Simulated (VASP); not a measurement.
# GaSb (zincblende type) (F-43m) in VASP: a series of runs

GaSb (zincblende type) is run at these levels: LDA; tasks: single point.

All numbers are computed with VASP 6.6.1; they aren't measurements. Logs are shortened: lines on timing, memory, paths and dates and some standing lists are left out, and cuts for length are marked.

## (1) The cell of the first run

Symmetry: F-43m, No. 216, cubic system. The conventional cell has a = 5.616 Å, b = 5.616 Å, c = 5.616 Å, α = 90.00°, β = 90.00°, γ = 90.00°. Within 3.2 Å of Ga (site symmetry -43m) lie 4 Sb at 2.43 Å. Within 3.2 Å of Sb (site symmetry -43m) lie 4 Ga at 2.43 Å.

## (2) Single point, LDA (22.14 Å³/atom)

Contents of INCAR:

```
SYSTEM = GaSb
  ALGO = Normal
  EDIFF = 1E-6
  ENCUT = 500
  GGA = CA
  GGA_COMPAT = .False.
  ISIF = 2
  ISMEAR = -1
  LASPH = .True.
  LCHARG = .False.
  LREAL = .False.
  LWAVE = .False.
  NBANDS = 16
  NELM = 120
  PREC = Accurate
  SIGMA = 0.1
```

Contents of KPOINTS:

```
k-points
0
Gamma
  11 11 11
  0 0 0
```

Contents of POSCAR:

```
GaSb
1.0
    0.0000000000      2.8081332741      2.8081332741
    2.8081332741      0.0000000000      2.8081332741
    2.8081332741      2.8081332741      0.0000000000
Ga Sb
1 1
Direct
    0.0000000000      0.0000000000      0.0000000000
    0.2500000000      0.2500000000      0.2500000000
```

Potentials or basis: VASP PAW LDA potentials, release 64 (Ga_d, Sb).

The run is started by

```
$ cat potpaw_LDA.64/Ga_d/POTCAR potpaw_LDA.64/Sb/POTCAR > POTCAR
$ mpirun -np 1 vasp_std > vasp.out
```

OUTCAR:

```text
SYSTEM = GaSb
   EDIFF = 1E-6
   ENCUT = 500
   GGA = CA
   ISIF = 2
   ISMEAR = -1
   LASPH = .True.
   LREAL = .False.
   NELM = 120
   PREC = Accurate

 ion  position               nearest neighbor table
   1  0.000  0.000  0.000-   2 2.43   2 2.43   2 2.43   2 2.43
   2  0.250  0.250  0.250-   1 2.43   1 2.43   1 2.43   1 2.43

  LATTYP: Found a face centered cubic cell.
 ALAT       =     5.6162665482

  Lattice vectors:

 A1 = (   0.0000000000,   2.8081332741,   2.8081332741)
 A2 = (   2.8081332741,   0.0000000000,   2.8081332741)
 A3 = (   2.8081332741,   2.8081332741,   0.0000000000)

Analysis of symmetry for initial positions (statically):
=====================================================================
 Subroutine PRICEL returns:
 Original cell was already a primitive cell.

 Routine SETGRP: Setting up the symmetry group for a
 face centered cubic supercell.

 Subroutine GETGRP returns: Found 24 space group operations
 (whereof 24 operations were pure point group operations)
 out of a pool of 48 trial point group operations.

The static configuration has the point symmetry T_d .

Analysis of symmetry for dynamics (positions and initial velocities):
=====================================================================
 Subroutine PRICEL returns:
 Original cell was already a primitive cell.

 Routine SETGRP: Setting up the symmetry group for a
 face centered cubic supercell.

 Subroutine GETGRP returns: Found 24 space group operations
 (whereof 24 operations were pure point group operations)
 out of a pool of 48 trial point group operations.

The dynamic configuration has the point symmetry T_d .

 Subroutine INISYM returns: Found 24 space group operations
 (whereof 24 operations are pure point group operations),
 and found     1 'primitive' translations

----------------------------------------------------------------------------------------

                                     Primitive cell

  volume of cell :      44.2877

  direct lattice vectors                    reciprocal lattice vectors
     0.000000000  2.808133274  2.808133274    -0.178054227  0.178054227  0.178054227
     2.808133274  0.000000000  2.808133274     0.178054227 -0.178054227  0.178054227
     2.808133274  2.808133274  0.000000000     0.178054227  0.178054227 -0.178054227

  length of vectors
     3.971300161  3.971300161  3.971300161     0.308398968  0.308398968  0.308398968

  position of ions in fractional coordinates (direct lattice)
     0.000000000  0.000000000  0.000000000
     0.250000000  0.250000000  0.250000000

  ion indices of the primitive-cell ions
   primitive index   ion index
                 1           1
                 2           2

----------------------------------------------------------------------------------------

 KPOINTS: k-points

Automatic generation of k-mesh.
 Grid dimensions read from file:
 generate k-points for:   11   11   11

 Generating k-lattice:

  Cartesian coordinates                     Fractional coordinates (reciprocal lattice)
    -0.016186748  0.016186748  0.016186748     0.090909091  0.000000000  0.000000000
     0.016186748 -0.016186748  0.016186748     0.000000000  0.090909091  0.000000000
     0.016186748  0.016186748 -0.016186748     0.000000000  0.000000000  0.090909091

  Length of vectors
     0.028036270  0.028036270  0.028036270

  Shift w.r.t. Gamma in fractional coordinates (k-lattice)
     0.000000000  0.000000000  0.000000000

 Subroutine IBZKPT returns following result:
 ===========================================

 Found     56 irreducible k-points:

 Following reciprocal coordinates:
            Coordinates               Weight
  0.000000  0.000000  0.000000      1.000000
  0.090909  0.000000  0.000000      8.000000
  0.181818  0.000000  0.000000      8.000000
  0.272727  0.000000  0.000000      8.000000
  0.363636  0.000000  0.000000      8.000000
  0.454545  0.000000  0.000000      8.000000
[... 16 lines left out ...]
 -0.272727  0.181818  0.000000     24.000000
 -0.181818  0.181818  0.000000     12.000000
 [... further k-points ...]
   k-points           NKPTS =     56   k-points in BZ     NKDIM =     56   number of bands    NBANDS=     16
   number of dos      NEDOS =    301   number of ions     NIONS =      2
   total plane-waves  NPLWV =  27000
   dimension x,y,z NGX =    30 NGY =   30 NGZ =   30
   dimension x,y,z NGXF=    60 NGYF=   60 NGZF=   60
   ions per type =               1   1
   NGX,Y,Z   is equivalent  to a cutoff of  12.56, 12.56, 12.56 a.u.
   NGXF,Y,Z  is equivalent  to a cutoff of  25.12, 25.12, 25.12 a.u.
 SYSTEM =  GaSb
   PREC   = accura    normal or accurate (medium, high low for compatibility)
   ISTART =      0    job   : 0-new  1-cont  2-samecut
   ICHARG =      2    charge: 1-file 2-atom 10-const
   ISPIN  =      1    spin polarized calculation?
   LNONCOLLINEAR =      F non collinear calculations
   LSORBIT =      F    spin-orbit coupling
   LASPH  =      T    aspherical Exc in radial PAW
   ENCUT  =  500.0 eV  36.75 Ry    6.06 a.u.   7.24  7.24  7.24*2*pi/ulx,y,z
   NELM   =    120;   NELMIN=  2; NELMDL= -5     # of ELM steps
   EDIFF  = 0.1E-05   stopping-criterion for ELM
   LREAL  =      F    real-space projection
   EDIFFG = 0.1E-04   stopping-criterion for IOM
   NSW    =      0    number of steps for IOM
   IBRION =     -1    ionic relax: 0-MD 1-quasi-New 2-CG
   NFREE  =      0    steps in history (QN), initial steepest desc. (CG)
   ISIF   =      2    stress and relaxation
   ISYM   =      2    0-nonsym 1-usesym 2-fastsym
   POTIM  = 0.5000    time-step for ionic-motion
   TEBEG  =    0.0;   TEEND  =   0.0 temperature during run
   PSTRESS=    0.0 pullay stress
   NELECT =      18.0000    total number of electrons
   NUPDOWN=      -1.0000    fix difference up-down
   EMIN   =  10.00;   EMAX   =-10.00  energy-range for DOS
   EFERMI =   0.00;   METHOD = LEGACY
   ISMEAR =    -1;   SIGMA  =   0.10  broadening in eV -4-tet -1-fermi 0-gaus
   EFERMI_NEDOS =   21; number of points for ismear=-14 and -15
   IALGO  =     38    algorithm
   IMIX   =      4    mixing-type and parameters
     AMIX     =   0.40;   BMIX     =  1.00
     AMIX_MAG =   1.60;   BMIX_MAG =  1.00
  volume/ion in A,a.u.               =      22.14       149.43
  Fermi-wavevector in a.u.,A,eV,Ry     =   1.212657  2.291589 20.007868  1.470537
  Thomas-Fermi vector in A             =   2.348134
   LORBIT       =      0    0 simple, 1 ext, 2 COOP (PROOUT), +10 PAW based schemes
   GGA     = CA    functional components
   LHFCALC =     F    Hartree Fock is set to
   AEXX    =    0.0000 exact exchange contribution
   IVDW    =     0    specifies the selected vdW correction
   LEPSILON=     F    determine dielectric tensor
   LRPA    =     F    only Hartree local field effects (RPA)
 non-spin polarized calculation
  energy-cutoff  :      500.00
  volume of cell :       44.29
 maximum number of plane-waves:      1139
 NGX is ok and might be reduce to    30

 number of electron      18.0000009 magnetization

 Free energy of the ion-electron system (eV)
  ---------------------------------------------------
  ext. energy  EPLUGINS =         0.00000000
  ---------------------------------------------------
  free energy    TOTEN  =        -8.06382372 eV

  energy without entropy =       -8.06204195  energy(sigma->0) =       -8.06293284

 E-fermi :   7.8775     XC(G=0): -10.5455

 val. band max:        7.7523764494   @ k =   0.0000   0.0000   0.0000
 cond. band min:       8.1020836398   @ k =   0.4545   0.4545   0.0000
 fundamental gap:      0.3497071904
 Fermi energy:         7.8775263700

 k-point     1 :       0.0000    0.0000    0.0000
  band No.  band energies     occupation
      1      -8.1565      2.00000
      2      -8.1565      2.00000
      3      -8.1565      2.00000
      4      -8.0529      2.00000
      5      -8.0529      2.00000
      6      -5.8734      2.00000
[... 8 lines left out ...]
     15      16.7512      0.00000
     16      16.7512      0.00000

 k-point     2 :       0.0909    0.0000    0.0000
  band No.  band energies     occupation
      1      -8.1635      2.00000
      2      -8.1542      2.00000
      3      -8.1542      2.00000
      4      -8.0533      2.00000
      5      -8.0533      2.00000
      6      -5.7579      2.00000
[... 8 lines left out ...]
     15      15.8945      0.00000
     16      15.8945      0.00000

 k-point     3 :       0.1818    0.0000    0.0000
  band No.  band energies     occupation
      1      -8.1813      2.00000
      2      -8.1481      2.00000
      3      -8.1481      2.00000
      4      -8.0543      2.00000
      5      -8.0543      2.00000
      6      -5.4182      2.00000
[... 8 lines left out ...]
     15      15.3425      0.00000
     16      15.3425      0.00000

 k-point     4 :       0.2727    0.0000    0.0000
  band No.  band energies     occupation
      1      -8.2030      2.00000
      2      -8.1409      2.00000
      3      -8.1409      2.00000
      4      -8.0548      2.00000
      5      -8.0548      2.00000
      6      -4.8770      2.00000
[... 8 lines left out ...]
     15      15.5587      0.00000
     16      15.5587      0.00000
[... 324 lines left out ...]
 k-point    22 :      -0.3636    0.1818    0.0000
  band No.  band energies     occupation
      1      -8.2353      2.00000
      2      -8.1269      2.00000
      3      -8.1244      2.00000
      4      -8.0579      2.00000
      5      -8.0567      2.00000
      6      -3.4053      2.00000
[... 8 lines left out ...]
     15      16.2802      0.00000
     16      17.7179      0.00000

 k-point    23 :      -0.2727    0.1818    0.0000
  band No.  band energies     occupation
      1      -8.2245      2.00000
      2      -8.1306      2.00000
      3      -8.1295      2.00000
      4      -8.0586      2.00000
      5      -8.0557      2.00000
      6      -4.0641      2.00000
[... 8 lines left out ...]
     15      16.9327      0.00000
     16      19.0077      0.00000

 k-point    24 :      -0.1818    0.1818    0.0000
  band No.  band energies     occupation
      1      -8.2094      2.00000
      2      -8.1385      2.00000
      3      -8.1343      2.00000
      4      -8.0585      2.00000
      5      -8.0543      2.00000
      6      -4.6940      2.00000
[... 8 lines left out ...]
     15      16.9608      0.00000
     16      17.7286      0.00000

 [... further k-points ...]

------------------------ aborting loop because EDIFF is reached ----------------------------------------

  FORCE on cell =-STRESS in cart. coord.  units (eV):
  Direction    XX          YY          ZZ          XY          YZ          ZX
  --------------------------------------------------------------------------------------
  -------------------------------------------------------------------------------------
  Total        5.9287330      5.9287330      5.9287330      0.0000000     -0.0000000     -0.0000000
  in kB      214.4812507    214.4812507    214.4812507      0.0000000     -0.0000000     -0.0000000
  external PRESSURE =     214.4812507 kB  Pullay stress =       0.0000000 kB

 VOLUME and BASIS-vectors are now :
 -----------------------------------------------------------------------------
  energy-cutoff  :      500.00
  volume of cell :       44.29
      direct lattice vectors                 reciprocal lattice vectors
     0.000000000  2.808133274  2.808133274    -0.178054227  0.178054227  0.178054227
     2.808133274  0.000000000  2.808133274     0.178054227 -0.178054227  0.178054227
     2.808133274  2.808133274  0.000000000     0.178054227  0.178054227 -0.178054227

 POSITION                                       TOTAL-FORCE (eV/Angst)
 -----------------------------------------------------------------------------------
      0.00000      0.00000      0.00000        -0.000000     -0.000000     -0.000000
      1.40407      1.40407      1.40407         0.000000      0.000000      0.000000
 -----------------------------------------------------------------------------------
    total drift:                               -0.000001     -0.000001     -0.000001

  FREE ENERGIE OF THE ION-ELECTRON SYSTEM (eV)
  ---------------------------------------------------
  free  energy   TOTEN  =        -8.0638237220 eV

  energy  without entropy=       -8.0620419507  energy(sigma->0) =       -8.06293284
```

Run time: 23 s. Hardware: 1 thread of Intel Xeon (Emerald Rapids), shared host; peak memory 0.17 GiB.

Results:

* Free energy: -8.0638 eV
* Pressure: 21.4 GPa
* Band gap on the k mesh: 0.35 eV (least direct gap 1.87 eV)

Caveat: the cell stands under pressure; semilocal functionals underestimate gaps, and a narrow one can read as zero; spin-orbit coupling is left out, which moves the levels of the heavy elements; an odd mesh through Γ misses points on the zone boundary, where band edges can lie.

## (3) Single point, LDA (17.72 Å³/atom)

This run uses another cell than the first one, of 17.72 Å³/atom.

Contents of INCAR:

```
SYSTEM = GaSb
ALGO     = Normal         ! electronic algorithm
EDIFF    = 1E-6           ! SCF threshold, eV
ENCUT    = 500            ! plane-wave cutoff, eV
GGA      = CA             ! functional
GGA_COMPAT= .False.      
ISIF     = 2              ! what is computed and relaxed
ISMEAR   = -1             ! smearing method
LASPH    = .True.         ! aspherical terms in the spheres
LCHARG   = .True.         ! write CHGCAR
LELF     = .True.         ! ELF
LREAL    = .False.        ! projectors in reciprocal space
LVHAR    = .True.       
LWAVE    = .False.        ! write WAVECAR
NBANDS   = 16             ! bands
NELM     = 120            ! most SCF steps
PREC     = Accurate       ! precision mode
SIGMA    = 0.1            ! smearing width, eV
```

KPOINTS is that of step 2.

Contents of POSCAR:

```
GaSb
1.0
    0.0000000000      2.6068400097      2.6068400097
    2.6068400097      0.0000000000      2.6068400097
    2.6068400097      2.6068400097      0.0000000000
Ga Sb
1 1
Direct
    0.0000000000      0.0000000000      0.0000000000
    0.2500000000      0.2500000000      0.2500000000
```

Potentials or basis: VASP PAW LDA potentials, release 64 (Ga_d, Sb).

The run is started by

```
$ cat potpaw_LDA.64/Ga_d/POTCAR potpaw_LDA.64/Sb/POTCAR > POTCAR
$ mpirun -np 1 vasp_std > vasp.out
```

It used 41 s of CPU time on 1 thread of Intel Xeon 8481C, with other jobs on the host.

It converged, with:

```
Free energy            : -5.7434 eV
Pressure               : 70.5 GPa
Band gap on the k mesh : zero (bands 9 and 10 overlap by 0.31 eV)
```

Levels at points of the mesh, in eV from the Fermi level:
```tsv
k point	band 7	band 8	band 9	band 10	band 11	band 12
(0.00, 0.00, 0.00)	0.26	0.26	0.26	2.56	2.56	2.56
```

Caveat: the cell stands under pressure; semilocal functionals underestimate gaps, and a narrow one can read as zero; spin-orbit coupling is left out, which moves the levels of the heavy elements.

The gap in the log of VASP goes by the Fermi energy; the results here count the filled bands.